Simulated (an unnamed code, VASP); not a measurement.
Two plane-wave programs on CaPdC6N6

```
Ca Pd C N
1.0
     0.00000    5.75024    5.75024
     5.75024    0.00000    5.75024
     5.75024    5.75024    0.00000
Ca Pd C N
1 1 6 6
Cartesian
  0.0000 0.0000 0.0000
  5.7502 5.7502 5.7502
  2.5997 5.7502 5.7502
  5.7502 2.5997 5.7502
  5.7502 5.7502 2.5997
  8.9008 5.7502 5.7502
  5.7502 8.9008 5.7502
  5.7502 5.7502 8.9008
  3.7682 5.7502 5.7502
  5.7502 3.7682 5.7502
  5.7502 5.7502 3.7682
  7.7323 5.7502 5.7502
  5.7502 7.7323 5.7502
  5.7502 5.7502 7.7323
```

Alike in both runs: functional PBE; k mesh 4 × 4 × 4; occupations gaussian, width 0.02 eV; no spin polarisation.

The unnamed code relaxed the structure, and its values are those at the end. VASP's run is a single point on that final structure, the one shown.

|  | VASP | unnamed code |
| --- | --- | --- |
| version | VASP 6.6.1 | unnamed code |
| potentials or method | VASP PAW PBE potentials, release 64 (Ca_sv, Pd, C, N) | scalar-relativistic, plane waves, PAW |
| plane-wave cutoff (eV) | 520 | 420 |
| valence electrons in the cell | 74 | 82 |

|  | VASP | unnamed code | unnamed code less VASP |
| --- | --- | --- | --- |
| gap on the k mesh at the Fermi level (eV) | 2.98 | 3.02 | +0.033 |
| least direct gap on the mesh (eV) | 2.98 | 3.02 | +0.033 |
| pressure (GPa) | 0.3 | 0.0 | -0.26 |
| rms of the force components (eV/Å) | 0.214 | 0.000 | -0.2137 |

One of these differences is far larger than is usual between the two programs; its cause wasn't traced. The functional is the same, so the differences come from potentials, cutoffs and numerics. VASP's potentials hold 74 valence electrons a cell and the unnamed code's 82, so a difference there can come from the potentials and not from the codes.

Noted on VASP's run: the standard files for N, O and F lose accuracy on very short bonds.

Run times:

- unnamed code: 98 s of wall time on 1 thread of an Arm Neoverse N1, started by `dft run input.yaml --threads 1 --pin off --max-ram 2560MiB --backend cpu --events-out ev --progress --plain --runs-dir out`.

Each time is that of a single run on a host shared with other jobs, which can slow it. The unnamed code's time covers its whole relaxation, of 4 steps. The unnamed code was a development build.
